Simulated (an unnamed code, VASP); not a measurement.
# One calculation of Si, two programs

INCAR

```
PREC = Accurate ; ENCUT = 520
EDIFF = 1E-6 ; ISMEAR = 0
SIGMA = 0.1 ; LREAL = F
LASPH = T ; NELM = 80
ALGO = Normal ; ISIF = 2
LWAVE = F ; LCHARG = T
LDIPOL = T ; IDIPOL = 3
DIPOL = 0.5 0.5 0.500 ; LELF = T
LVHAR = T ; LVACPOTAV = T
NBANDS = 11
```

File KPOINTS:

```
Automatic mesh
0
Gamma
  15 15 1
```

File POSCAR:

```
Si
1.0
    3.7080000000      0.0000000000      0.0000000000
   -1.8540000000      3.2112221972      0.0000000000
    0.0000000000      0.0000000000     28.0000000000
Si
2
Direct
    0.3333333333      0.6666666667      0.5101964286
    0.6666666667      0.3333333333      0.4898035714
```

Input for the unnamed code:

```yaml
crystal:
  lattice:
    - [3.708, 0.0, 0.0]
    - [-1.854, 3.2112221972, 0.0]
    - [0.0, 0.0, 28.0]
  atoms:
    - { symbol: Si, position: [0.3333333333, 0.6666666667, 0.5101964286] }
    - { symbol: Si, position: [0.6666666667, 0.3333333333, 0.4898035714] }
  periodic: [true, true, false]
basis:
  ecutwfc: 420
kpoints:
  mp_grid: { grid: [15, 15, 1] }
hamiltonian:
  xc: lda
  pseudopotentials: { kind: paw, paw: { folder: soft_1 } }
scf:
  occupations: { method: gaussian, width: 0.1 }
output:
  forces: true
  stress: true
  eigenvalues: true
```

Alike in both runs: task single point; functional LDA; k mesh 15 × 15 × 1; occupations gaussian, width 0.1 eV; no spin polarisation.

```csv
,VASP,unnamed code
version,VASP 6.6.1,unnamed code
potentials or method,"VASP PAW LDA potentials, release 64 (Si), cutoff 520 eV","scalar-relativistic, plane waves, PAW"
valence electrons in the cell,8,8
```

```csv
,VASP,unnamed code,unnamed code less VASP
gap on the k mesh at the Fermi level (eV),none,none,-
rms of the force components (eV/Å),0.005,0.007,+0.0018
"work function, face that differs most (eV)",4.71,4.69,-0.013
```

LDA's correlation is that of Perdew and Zunger in VASP and of Perdew and Wang (1992) in the unnamed code. Atom by atom the forces differ by 0.002 eV/Å (rms over components). A gap of «none» marks a metal or a gap that the smearing closes.

Cost of the runs:

|  | unnamed code | VASP |
| --- | --- | --- |
| wall time | 5.1 s | not given |
| run on | 1 thread | 1 core |
| processor | Arm Neoverse V1 | Intel Xeon Platinum 8259CL (Skylake/Cascade Lake) |
| launch command | `dft run input.yaml --threads 1 --pin off --max-ram 3072MiB --backend cpu --events-out ev --progress --plain --runs-dir out` | `mpirun -np 1 vasp_std > vasp.out` |

Each run was timed once on a host shared with other jobs, which can slow it. A time includes anything else that the run computed. The unnamed code was a development build. These times show the scale of the cost.
